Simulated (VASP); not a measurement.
# Tl (Fd-3m) in VASP: a series of runs

The runs below take Tl through single point, with LDA.

Program: VASP 6.6.1. These are calculated values, not measurements. Logs are shortened: lines on timing, memory, paths and dates and some standing lists are left out, and cuts for length are marked.

### Step 1. The cell of the first run

The structure is cubic, space group Fd-3m (No. 227). Conventional cell: a = 5.355 Å, b = 5.355 Å, c = 5.355 Å, α = 90.00°, β = 90.00°, γ = 90.00°. Within 3.1 Å of Tl (site symmetry -43m) lie 4 Tl at 2.32 Å.

This isn't the form of Tl at room conditions, which is hcp.

### Step 2. Single point, LDA (19.20 Å³/atom)

The input, INCAR:

```
ALGO = Normal ; EDIFF = 1E-7
ENCUT = 520 ; GGA = CA
ISIF = 2 ; ISMEAR = -1
LASPH = T ; LCHARG = F
LREAL = F ; LWAVE = F
NBANDS = 20 ; NELM = 80
PREC = Accurate ; SIGMA = 0.1
```

The input, KPOINTS:

```
k-points
0
Gamma
  10 10 10
```

The input, POSCAR:

```
Tl
1.0
    0.0000000000      2.6776760709      2.6776760709
    2.6776760709      0.0000000000      2.6776760709
    2.6776760709      2.6776760709      0.0000000000
Tl
2
Direct
   -0.1250000000     -0.1250000000     -0.1250000000
    0.1250000000      0.1250000000      0.1250000000
```

Potentials or basis: VASP PAW LDA potentials, release 64 (Tl_d).

Launch:

```bash
$ cat potpaw_LDA.64/Tl_d/POTCAR > POTCAR
$ mpirun -np 1 vasp_std > vasp.out
```

OUTCAR:

```text
EDIFF = 1E-7
   ENCUT = 520
   GGA = CA
   ISIF = 2
   ISMEAR = -1
   LASPH = T
   LREAL = F
   NELM = 80
   PREC = Accurate

 ion  position               nearest neighbor table
   1  0.875  0.875  0.875-   2 2.32   2 2.32   2 2.32   2 2.32
   2  0.125  0.125  0.125-   1 2.32   1 2.32   1 2.32   1 2.32

  LATTYP: Found a face centered cubic cell.
 ALAT       =     5.3553521418

  Lattice vectors:

 A1 = (   0.0000000000,   2.6776760709,   2.6776760709)
 A2 = (   2.6776760709,   0.0000000000,   2.6776760709)
 A3 = (   2.6776760709,   2.6776760709,   0.0000000000)

Analysis of symmetry for initial positions (statically):
=====================================================================
 Subroutine PRICEL returns:
 Original cell was already a primitive cell.

 Routine SETGRP: Setting up the symmetry group for a
 face centered cubic supercell.

 Subroutine GETGRP returns: Found 48 space group operations
 (whereof 12 operations were pure point group operations)
 out of a pool of 48 trial point group operations.

The static configuration has the point symmetry D_3d.
 The point group associated with its full space group is O_h .

Analysis of symmetry for dynamics (positions and initial velocities):
=====================================================================
 Subroutine PRICEL returns:
 Original cell was already a primitive cell.

 Routine SETGRP: Setting up the symmetry group for a
 face centered cubic supercell.

 Subroutine GETGRP returns: Found 48 space group operations
 (whereof 12 operations were pure point group operations)
 out of a pool of 48 trial point group operations.

The dynamic configuration has the point symmetry D_3d.
 The point group associated with its full space group is O_h .

 Subroutine INISYM returns: Found 48 space group operations
 (whereof 12 operations are pure point group operations),
 and found     1 'primitive' translations

----------------------------------------------------------------------------------------

                                     Primitive cell

  volume of cell :      38.3976

  direct lattice vectors                    reciprocal lattice vectors
     0.000000000  2.677676071  2.677676071    -0.186729084  0.186729084  0.186729084
     2.677676071  0.000000000  2.677676071     0.186729084 -0.186729084  0.186729084
     2.677676071  2.677676071  0.000000000     0.186729084  0.186729084 -0.186729084

  length of vectors
     3.786805815  3.786805815  3.786805815     0.323424261  0.323424261  0.323424261

  position of ions in fractional coordinates (direct lattice)
     0.875000000  0.875000000  0.875000000
     0.125000000  0.125000000  0.125000000

  ion indices of the primitive-cell ions
   primitive index   ion index
                 1           1
                 2           2

----------------------------------------------------------------------------------------

 KPOINTS: k-points

Automatic generation of k-mesh.
 Grid dimensions read from file:
 generate k-points for:   10   10   10

 Generating k-lattice:

  Cartesian coordinates                     Fractional coordinates (reciprocal lattice)
    -0.018672908  0.018672908  0.018672908     0.100000000  0.000000000  0.000000000
     0.018672908 -0.018672908  0.018672908     0.000000000  0.100000000  0.000000000
     0.018672908  0.018672908 -0.018672908     0.000000000  0.000000000  0.100000000

  Length of vectors
     0.032342426  0.032342426  0.032342426

  Shift w.r.t. Gamma in fractional coordinates (k-lattice)
     0.000000000  0.000000000  0.000000000

 Subroutine IBZKPT returns following result:
 ===========================================

 Found     47 irreducible k-points:

 Following reciprocal coordinates:
            Coordinates               Weight
  0.000000  0.000000  0.000000      1.000000
  0.100000  0.000000  0.000000      8.000000
  0.200000  0.000000  0.000000      8.000000
  0.300000  0.000000  0.000000      8.000000
  0.400000  0.000000  0.000000      8.000000
  0.500000  0.000000  0.000000      4.000000
[... 16 lines left out ...]
  0.300000  0.300000  0.000000      6.000000
  0.400000  0.300000  0.000000     24.000000
 [... further k-points ...]
   k-points           NKPTS =     47   k-points in BZ     NKDIM =     47   number of bands    NBANDS=     20
   number of dos      NEDOS =    301   number of ions     NIONS =      2
   total plane-waves  NPLWV =  21952
   dimension x,y,z NGX =    28 NGY =   28 NGZ =   28
   dimension x,y,z NGXF=    56 NGYF=   56 NGZF=   56
   ions per type =               2
   NGX,Y,Z   is equivalent  to a cutoff of  12.29, 12.29, 12.29 a.u.
   NGXF,Y,Z  is equivalent  to a cutoff of  24.58, 24.58, 24.58 a.u.
 SYSTEM =  unknown system
   PREC   = accura    normal or accurate (medium, high low for compatibility)
   ISTART =      0    job   : 0-new  1-cont  2-samecut
   ICHARG =      2    charge: 1-file 2-atom 10-const
   ISPIN  =      1    spin polarized calculation?
   LNONCOLLINEAR =      F non collinear calculations
   LSORBIT =      F    spin-orbit coupling
   LASPH  =      T    aspherical Exc in radial PAW
   ENCUT  =  520.0 eV  38.22 Ry    6.18 a.u.   7.04  7.04  7.04*2*pi/ulx,y,z
   NELM   =     80;   NELMIN=  2; NELMDL= -5     # of ELM steps
   EDIFF  = 0.1E-06   stopping-criterion for ELM
   LREAL  =      F    real-space projection
   EDIFFG = 0.1E-05   stopping-criterion for IOM
   NSW    =      0    number of steps for IOM
   IBRION =     -1    ionic relax: 0-MD 1-quasi-New 2-CG
   NFREE  =      0    steps in history (QN), initial steepest desc. (CG)
   ISIF   =      2    stress and relaxation
   ISYM   =      2    0-nonsym 1-usesym 2-fastsym
   POTIM  = 0.5000    time-step for ionic-motion
   TEBEG  =    0.0;   TEEND  =   0.0 temperature during run
   PSTRESS=    0.0 pullay stress
   NELECT =      26.0000    total number of electrons
   NUPDOWN=      -1.0000    fix difference up-down
   EMIN   =  10.00;   EMAX   =-10.00  energy-range for DOS
   EFERMI =   0.00;   METHOD = LEGACY
   ISMEAR =    -1;   SIGMA  =   0.10  broadening in eV -4-tet -1-fermi 0-gaus
   EFERMI_NEDOS =   21; number of points for ismear=-14 and -15
   IALGO  =     38    algorithm
   IMIX   =      4    mixing-type and parameters
     AMIX     =   0.40;   BMIX     =  1.00
     AMIX_MAG =   1.60;   BMIX_MAG =  1.00
  volume/ion in A,a.u.               =      19.20       129.56
  Fermi-wavevector in a.u.,A,eV,Ry     =   1.437577  2.716627 28.118193  2.066629
  Thomas-Fermi vector in A             =   2.556640
   LORBIT       =      0    0 simple, 1 ext, 2 COOP (PROOUT), +10 PAW based schemes
   GGA     = CA    functional components
   LHFCALC =     F    Hartree Fock is set to
   AEXX    =    0.0000 exact exchange contribution
   IVDW    =     0    specifies the selected vdW correction
   LEPSILON=     F    determine dielectric tensor
   LRPA    =     F    only Hartree local field effects (RPA)
 non-spin polarized calculation
  energy-cutoff  :      520.00
  volume of cell :       38.40
 maximum number of plane-waves:      1056
   NGX = 15   NGY = 15   NGZ = 15

 number of electron      25.9999992 magnetization

 Free energy of the ion-electron system (eV)
  ---------------------------------------------------
  ext. energy  EPLUGINS =         0.00000000
  ---------------------------------------------------
  free energy    TOTEN  =         1.43985389 eV

  energy without entropy =        1.46304040  energy(sigma->0) =        1.45144714

 E-fermi :  11.6342     XC(G=0): -12.3112

 val. band max:       11.5731098339   @ k =   0.2000   0.0000   0.0000
 cond. band min:      11.6678430929   @ k =   0.4000   0.2000   0.0000
 fundamental gap:      0.0947332589
 Fermi energy:        11.6342115699

 k-point     1 :       0.0000    0.0000    0.0000
  band No.  band energies     occupation
      1      -3.4878      2.00000
      2      -3.4878      2.00000
      3      -3.4878      2.00000
      4      -3.3807      2.00000
      5      -3.3807      2.00000
      6      -2.8240      2.00000
[... 12 lines left out ...]
     19      18.8717      0.00000
     20      21.4654      0.00000

 k-point     2 :       0.1000    0.0000    0.0000
  band No.  band energies     occupation
      1      -3.6291      2.00000
      2      -3.6291      2.00000
      3      -3.4939      2.00000
      4      -3.1993      2.00000
      5      -3.1993      2.00000
      6      -2.7196      2.00000
[... 12 lines left out ...]
     19      20.6811      0.00000
     20      21.4610      0.00000

 k-point     3 :       0.2000    0.0000    0.0000
  band No.  band energies     occupation
      1      -3.7376      2.00000
      2      -3.7376      2.00000
      3      -3.5138      2.00000
      4      -3.0024      2.00000
      5      -3.0024      2.00000
      6      -2.5099      2.00000
[... 12 lines left out ...]
     19      20.5049      0.00000
     20      21.9095      0.00000

 k-point     4 :       0.3000    0.0000    0.0000
  band No.  band energies     occupation
      1      -3.7660      2.00000
      2      -3.7660      2.00000
      3      -3.5402      2.00000
      4      -2.9061      2.00000
      5      -2.9061      2.00000
      6      -2.4107      2.00000
[... 12 lines left out ...]
     19      22.4768      0.00000
     20      23.0253      0.00000

 k-point     5 :       0.4000    0.0000    0.0000
  band No.  band energies     occupation
      1      -3.7394      2.00000
      2      -3.7394      2.00000
      3      -3.5608      2.00000
      4      -2.9159      2.00000
      5      -2.9159      2.00000
      6      -2.4332      2.00000
[... 12 lines left out ...]
     19      24.1048      0.00000
     20      24.1048      0.00000
[... 353 lines left out ...]
      6      -2.3680      2.00000
[... 12 lines left out ...]
     19      22.9226      0.00000
     20      24.5364      0.00000

 k-point    22 :      -0.2000    0.2000    0.0000
  band No.  band energies     occupation
      1      -3.9389      2.00000
      2      -3.8091      2.00000
      3      -3.3987      2.00000
      4      -2.9990      2.00000
      5      -2.5014      2.00000
      6      -2.3846      2.00000
[... 12 lines left out ...]
     19      21.8286      0.00000
     20      24.0422      0.00000

 k-point    23 :       0.3000    0.3000    0.0000
  band No.  band energies     occupation
      1      -3.9847      2.00000
      2      -3.6699      2.00000
      3      -3.6699      2.00000
      4      -2.6880      2.00000
      5      -2.6648      2.00000
      6      -2.1670      2.00000
[... 12 lines left out ...]
     19      25.6581      0.00000
     20      25.6586      0.00000

 k-point    24 :       0.4000    0.3000    0.0000
  band No.  band energies     occupation
      1      -3.9959      2.00000
      2      -3.7150      2.00000
      3      -3.6684      2.00000
      4      -2.8498      2.00000
      5      -2.4465      2.00000
      6      -1.9880      2.00000
[... 12 lines left out ...]
     19      25.3588      0.00000
     20      26.1086      0.00000

 [... further k-points ...]
[... 5 lines left out ...]
  --------------------------------------------------------------------------------------
  -------------------------------------------------------------------------------------
  Total       27.0882729     27.0882729     27.0882729     -0.0000000      0.0000000     -0.0000000
  in kB     1130.2845480   1130.2845480   1130.2845480     -0.0000000      0.0000000     -0.0000000
  external PRESSURE =    1130.2845480 kB  Pullay stress =       0.0000000 kB

 VOLUME and BASIS-vectors are now :
 -----------------------------------------------------------------------------
  energy-cutoff  :      520.00
  volume of cell :       38.40
      direct lattice vectors                 reciprocal lattice vectors
     0.000000000  2.677676071  2.677676071    -0.186729084  0.186729084  0.186729084
     2.677676071  0.000000000  2.677676071     0.186729084 -0.186729084  0.186729084
     2.677676071  2.677676071  0.000000000     0.186729084  0.186729084 -0.186729084

 POSITION                                       TOTAL-FORCE (eV/Angst)
 -----------------------------------------------------------------------------------
      4.68593      4.68593      4.68593        -0.000000     -0.000000     -0.000000
      0.66942      0.66942      0.66942         0.000000      0.000000      0.000000
 -----------------------------------------------------------------------------------
    total drift:                                0.000000     -0.000000     -0.000000

  FREE ENERGIE OF THE ION-ELECTRON SYSTEM (eV)
  ---------------------------------------------------
  free  energy   TOTEN  =         1.4398538860 eV

  energy  without entropy=        1.4630403979  energy(sigma->0) =        1.45144714
```

Run time: 15 s. Hardware: 1 thread of Intel Xeon 8481C, shared host; peak memory 0.16 GiB.

Results:

```yaml
Free_energy: 1.4399 eV
Pressure: 113.0 GPa
Band_gap_on_the_k_mesh: zero (bands 13 and 14 overlap by 8.91 eV)
```

Caveat: the cell stands under pressure; spin-orbit coupling is left out, which moves the levels of the heavy elements.

### Step 3. Single point, LDA (26.11 Å³/atom)

This run uses another cell than the first one, of 26.11 Å³/atom.

The input, INCAR:

```
ALGO = Normal ; EDIFF = 1E-7
ENCUT = 520 ; ISIF = 2
ISMEAR = -1 ; LASPH = T
LCHARG = F ; LREAL = F
LWAVE = F ; NBANDS = 20
NELM = 80 ; PREC = Accurate
SIGMA = 0.1
```

KPOINTS is that of step 2.

The input, POSCAR:

```
Tl
1.0
    0.0000000000      2.9666820710      2.9666820710
    2.9666820710      0.0000000000      2.9666820710
    2.9666820710      2.9666820710      0.0000000000
Tl
2
Direct
   -0.1250000000     -0.1250000000     -0.1250000000
    0.1250000000      0.1250000000      0.1250000000
```

Potentials or basis: VASP PAW LDA potentials, release 64 (Tl_d).

Launch:

```bash
$ cat potpaw_LDA.64/Tl_d/POTCAR > POTCAR
$ mpirun -np 1 vasp_std > vasp.out
```

OUTCAR:

```text
EDIFF = 1E-7
   ENCUT = 520
   ISIF = 2
   ISMEAR = -1
   LASPH = T
   LREAL = F
   NELM = 80
   PREC = Accurate

 ion  position               nearest neighbor table
   1  0.875  0.875  0.875-   2 2.57   2 2.57   2 2.57   2 2.57
   2  0.125  0.125  0.125-   1 2.57   1 2.57   1 2.57   1 2.57

  LATTYP: Found a face centered cubic cell.
 ALAT       =     5.9333641420

  Lattice vectors:

 A1 = (   0.0000000000,   2.9666820710,   2.9666820710)
 A2 = (   2.9666820710,   0.0000000000,   2.9666820710)
 A3 = (   2.9666820710,   2.9666820710,   0.0000000000)

Analysis of symmetry for initial positions (statically):
=====================================================================
 Subroutine PRICEL returns:
 Original cell was already a primitive cell.

 Routine SETGRP: Setting up the symmetry group for a
 face centered cubic supercell.

 Subroutine GETGRP returns: Found 48 space group operations
 (whereof 12 operations were pure point group operations)
 out of a pool of 48 trial point group operations.

The static configuration has the point symmetry D_3d.
[... 151 lines left out ...]

 number of electron      26.0000001 magnetization

 Free energy of the ion-electron system (eV)
  ---------------------------------------------------
  ext. energy  EPLUGINS =         0.00000000
  ---------------------------------------------------
  free energy    TOTEN  =        -3.66335729 eV

  energy without entropy =       -3.63254789  energy(sigma->0) =       -3.64795259

 E-fermi :   7.1269     XC(G=0): -10.6640

 val. band max:        7.1246889555   @ k =   0.5000   0.3000   0.1000
 cond. band min:       7.3058833703   @ k =  -0.4000   0.3000   0.0000
 fundamental gap:      0.1811944148
 Fermi energy:         7.1269193900

 k-point     1 :       0.0000    0.0000    0.0000
  band No.  band energies     occupation
      1      -6.0232      2.00000
      2      -6.0232      2.00000
      3      -6.0232      2.00000
      4      -5.8739      2.00000
      5      -5.8739      2.00000
      6      -4.4987      2.00000
[... 541 lines left out ...]
     19      19.5851      0.00000
     20      20.2703      0.00000

 [... further k-points ...]
[... 5 lines left out ...]
  --------------------------------------------------------------------------------------
  -------------------------------------------------------------------------------------
  Total        8.5831416      8.5831416      8.5831416      0.0000000      0.0000000      0.0000000
  in kB      263.3381886    263.3381886    263.3381886      0.0000000      0.0000000      0.0000000
  external PRESSURE =     263.3381886 kB  Pullay stress =       0.0000000 kB

 VOLUME and BASIS-vectors are now :
 -----------------------------------------------------------------------------
  energy-cutoff  :      520.00
  volume of cell :       52.22
      direct lattice vectors                 reciprocal lattice vectors
     0.000000000  2.966682071  2.966682071    -0.168538451  0.168538451  0.168538451
     2.966682071  0.000000000  2.966682071     0.168538451 -0.168538451  0.168538451
     2.966682071  2.966682071  0.000000000     0.168538451  0.168538451 -0.168538451

 POSITION                                       TOTAL-FORCE (eV/Angst)
 -----------------------------------------------------------------------------------
      5.19169      5.19169      5.19169         0.000000      0.000000      0.000000
      0.74167      0.74167      0.74167        -0.000000     -0.000000     -0.000000
 -----------------------------------------------------------------------------------
    total drift:                                0.000000      0.000000     -0.000000

  FREE ENERGIE OF THE ION-ELECTRON SYSTEM (eV)
  ---------------------------------------------------
  free  energy   TOTEN  =        -3.6633572944 eV

  energy  without entropy=       -3.6325478862  energy(sigma->0) =       -3.64795259
```

Run time: 26 s. Hardware: 1 thread of AMD EPYC 7R13 (Zen 3), shared host; peak memory 0.14 GiB.

Results:

```
Free energy            : -3.6634 eV
Pressure               : 26.3 GPa
Band gap on the k mesh : zero (bands 13 and 14 overlap by 6.01 eV)
```

Levels at points of the mesh, in eV from the Fermi level:
```tsv
k point	band 9	band 10	band 11	band 12	band 13	band 14	band 15	band 16	band 17	band 18
(0.00, 0.00, 0.00)	-11.46	-10.98	-10.98	3.08	4.25	4.25	4.25	5.74	5.74	5.74
(0.50, 0.00, 0.00)	-10.96	-10.96	-8.11	-5.77	1.74	1.74	3.22	6.55	6.98	6.98
(0.50, 0.50, 0.00)	-10.84	-10.84	-6.41	-6.41	-0.87	-0.87	3.30	3.30	13.36	13.36
```

Caveat: the cell stands under pressure; spin-orbit coupling is left out, which moves the levels of the heavy elements.

The gap in the log of VASP goes by the Fermi energy; the results here count the filled bands.